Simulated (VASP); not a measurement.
# TaN (Fm-3m) in VASP: further runs, part 2 of 3

VASP 6.6.1. The steps go on from the part before.

**3. Single point, LDA**

The input, INCAR:

```
PREC     = Accurate       # precision mode
ENCUT    = 600            # plane-wave cutoff, eV
EDIFF    = 1E-6           # SCF threshold, eV
ISMEAR   = 0              # smearing method
SIGMA    = 0.1            # smearing width, eV
LREAL    = F              # projectors in reciprocal space
LASPH    = T              # aspherical terms in the spheres
NELM     = 120            # most SCF steps
ALGO     = Normal         # electronic algorithm
ISIF     = 2              # what is computed and relaxed
LWAVE    = F              # write WAVECAR
LCHARG   = F              # write CHGCAR
GGA      = CA             # functional
NBANDS   = 15             # bands
GGA_COMPAT= F
```

The input, KPOINTS:

```
regular mesh
0
Gamma
  16 16 16
```

The input, POSCAR:

```
TaN
1.0
    0.0000000000      2.1738402916      2.1738402916
    2.1738402916      0.0000000000      2.1738402916
    2.1738402916      2.1738402916      0.0000000000
Ta N
1 1
Direct
    0.0000000000      0.0000000000      0.0000000000
    0.5000000000      0.5000000000      0.5000000000
```

Potentials or basis: VASP PAW LDA potentials, release 64 (Ta_pv, N).

Started as:

```sh
$ cat potpaw_LDA.64/Ta_pv/POTCAR potpaw_LDA.64/N/POTCAR > POTCAR
$ mpirun -np 1 vasp_std > vasp.out
```

OUTCAR:

```text
PREC = Accurate
   ENCUT = 600
   EDIFF = 1E-6
   ISMEAR = 0
   LREAL = F
   LASPH = T
   NELM = 120
   ISIF = 2
   GGA = CA

 ion  position               nearest neighbor table
   1  0.000  0.000  0.000-   2 2.17   2 2.17   2 2.17   2 2.17   2 2.17   2 2.17
   2  0.500  0.500  0.500-   1 2.17   1 2.17   1 2.17   1 2.17   1 2.17   1 2.17

  LATTYP: Found a face centered cubic cell.
 ALAT       =     4.3476805832

  Lattice vectors:

 A1 = (   0.0000000000,   2.1738402916,   2.1738402916)
 A2 = (   2.1738402916,   0.0000000000,   2.1738402916)
 A3 = (   2.1738402916,   2.1738402916,   0.0000000000)

Analysis of symmetry for initial positions (statically):
=====================================================================
 Subroutine PRICEL returns:
 Original cell was already a primitive cell.

 Routine SETGRP: Setting up the symmetry group for a
 face centered cubic supercell.

 Subroutine GETGRP returns: Found 48 space group operations
 (whereof 48 operations were pure point group operations)
 out of a pool of 48 trial point group operations.

The static configuration has the point symmetry O_h .

Analysis of symmetry for dynamics (positions and initial velocities):
=====================================================================
 Subroutine PRICEL returns:
 Original cell was already a primitive cell.

 Routine SETGRP: Setting up the symmetry group for a
 face centered cubic supercell.

 Subroutine GETGRP returns: Found 48 space group operations
 (whereof 48 operations were pure point group operations)
 out of a pool of 48 trial point group operations.

The dynamic configuration has the point symmetry O_h .

 Subroutine INISYM returns: Found 48 space group operations
 (whereof 48 operations are pure point group operations),
 and found     1 'primitive' translations

----------------------------------------------------------------------------------------

                                     Primitive cell

  volume of cell :      20.5453

  direct lattice vectors                    reciprocal lattice vectors
[... 119 lines left out ...]
 Gauss-broadening in eV      SIGMA  =   0.10
  energy-cutoff  :      600.00
  volume of cell :       20.55
 maximum number of plane-waves:       701
 NGX is ok and might be reduce to    28

 number of electron      16.0000001 magnetization

 Free energy of the ion-electron system (eV)
  ---------------------------------------------------
  ext. energy  EPLUGINS =         0.00000000
  ---------------------------------------------------
  free energy    TOTEN  =       -24.14802379 eV

  energy without entropy =      -24.14251614  energy(sigma->0) =      -24.14526997

 E-fermi :   9.7892     XC(G=0): -13.8488

 val. band max:        9.7769444731   @ k =  -0.3125   0.3750   0.1875
 cond. band min:       9.7954444868   @ k =  -0.3125   0.3125   0.1250
 fundamental gap:      0.0185000137
 Fermi energy:         9.7891946025

 k-point     1 :       0.0000    0.0000    0.0000
  band No.  band energies     occupation
      1     -25.6960      2.00000
      2     -25.6960      2.00000
      3     -25.6960      2.00000
      4      -9.0928      2.00000
      5       5.9315      2.00000
      6       5.9315      2.00000
      7       5.9315      2.00000
      8       7.5681      2.00000
      9       7.5681      2.00000
     10       7.5681      2.00000
     11       9.8032      0.84332
     12       9.8032      0.84332
     13      11.8321      0.00000
     14      19.2955      0.00000
[... 401 lines left out ...]
      2     -25.7217      2.00000
      3     -25.6982      2.00000
      4      -8.8213      2.00000
      5       4.6916      2.00000
      6       4.9791      2.00000
      7       5.3459      2.00000
      8       7.7499      2.00000
      9       8.0000      2.00000
     10       8.3141      2.00000
     11      10.2826      0.00000
     12      11.1652      0.00000
     13      12.5893      0.00000
     14      20.0936      0.00000
     15      21.2771      0.00000

 [... further k-points ...]

------------------------ aborting loop because EDIFF is reached ----------------------------------------

  FORCE on cell =-STRESS in cart. coord.  units (eV):
  Direction    XX          YY          ZZ          XY          YZ          ZX
  --------------------------------------------------------------------------------------
  -------------------------------------------------------------------------------------
  Total        0.2845208      0.2845208      0.2845208      0.0000000      0.0000000      0.0000000
  in kB       22.1876693     22.1876693     22.1876693      0.0000000      0.0000000      0.0000000
  external PRESSURE =      22.1876693 kB  Pullay stress =       0.0000000 kB

 VOLUME and BASIS-vectors are now :
 -----------------------------------------------------------------------------
  energy-cutoff  :      600.00
  volume of cell :       20.55
      direct lattice vectors                 reciprocal lattice vectors
     0.000000000  2.173840292  2.173840292    -0.230007697  0.230007697  0.230007697
     2.173840292  0.000000000  2.173840292     0.230007697 -0.230007697  0.230007697
     2.173840292  2.173840292  0.000000000     0.230007697  0.230007697 -0.230007697

 POSITION                                       TOTAL-FORCE (eV/Angst)
 -----------------------------------------------------------------------------------
      0.00000      0.00000      0.00000        -0.000000      0.000000      0.000000
      2.17384      2.17384      2.17384         0.000000     -0.000000     -0.000000
 -----------------------------------------------------------------------------------
    total drift:                                0.000000      0.000000      0.000000

  FREE ENERGIE OF THE ION-ELECTRON SYSTEM (eV)
  ---------------------------------------------------
  free  energy   TOTEN  =       -24.1480237899 eV

  energy  without entropy=      -24.1425161427  energy(sigma->0) =      -24.14526997
```

OSZICAR:

```text
N       E                     dE             d eps       ncg     rms          rms(c)
DAV:   1     0.100763021387E+03    0.10076E+03   -0.93738E+03  4358   0.124E+03
DAV:   2    -0.241896543087E+02   -0.12495E+03   -0.11863E+03  5246   0.319E+02
DAV:   3    -0.271698243955E+02   -0.29802E+01   -0.29587E+01  4910   0.462E+01
DAV:   4    -0.271805017319E+02   -0.10677E-01   -0.10674E-01  5400   0.309E+00
DAV:   5    -0.271805558536E+02   -0.54122E-04   -0.54118E-04  5094   0.197E-01    0.257E+01
DAV:   6    -0.242912862489E+02    0.28893E+01   -0.58616E+00  4750   0.264E+01    0.108E+01
DAV:   7    -0.241891485285E+02    0.10214E+00   -0.41751E-01  5169   0.536E+00    0.732E+00
DAV:   8    -0.241526928022E+02    0.36456E-01   -0.14716E-01  4630   0.308E+00    0.136E+00
DAV:   9    -0.241482391710E+02    0.44536E-02   -0.12986E-02  4581   0.912E-01    0.303E-01
DAV:  10    -0.241480546845E+02    0.18449E-03   -0.57242E-04  5078   0.286E-01    0.916E-02
DAV:  11    -0.241480243131E+02    0.30371E-04   -0.65752E-05  4602   0.829E-02    0.169E-02
DAV:  12    -0.241480237899E+02    0.52319E-06   -0.37724E-06  4714   0.174E-02
   1 F= -.24148024E+02 E0= -.24145270E+02  d E =-.550765E-02
```

Run time: 2.1 min. Hardware: 1 thread of Intel Xeon 8481C, shared host; peak memory 0.19 GiB.

What came out:

| Quantity | Value |
| --- | --- |
| Free energy | -24.1480 eV |
| Pressure | 2.2 GPa |
| Band gap on the k mesh | zero (bands 8 and 9 overlap by 4.22 eV) |

Levels at points of the mesh, in eV from the Fermi level:
| k point | band 5 | band 6 | band 7 | band 8 | band 9 | band 10 | band 11 | band 12 |
| --- | --- | --- | --- | --- | --- | --- | --- | --- |
| (0.00, 0.00, 0.00) | -3.86 | -3.86 | -3.86 | -2.22 | -2.22 | -2.22 | 0.01 | 0.01 |
| (0.50, 0.00, 0.00) | -10.61 | -7.81 | -7.81 | 2.00 | 2.00 | 2.12 | 4.08 | 7.88 |
| (0.50, 0.50, 0.00) | -6.59 | -5.70 | -4.64 | -4.64 | 2.17 | 3.74 | 3.74 | 5.00 |

Caveat: spin-orbit coupling is left out, which moves the levels of the heavy elements.

[end of part 2 of 3]

The gap in the log of VASP goes by the Fermi energy; the results here count the filled bands.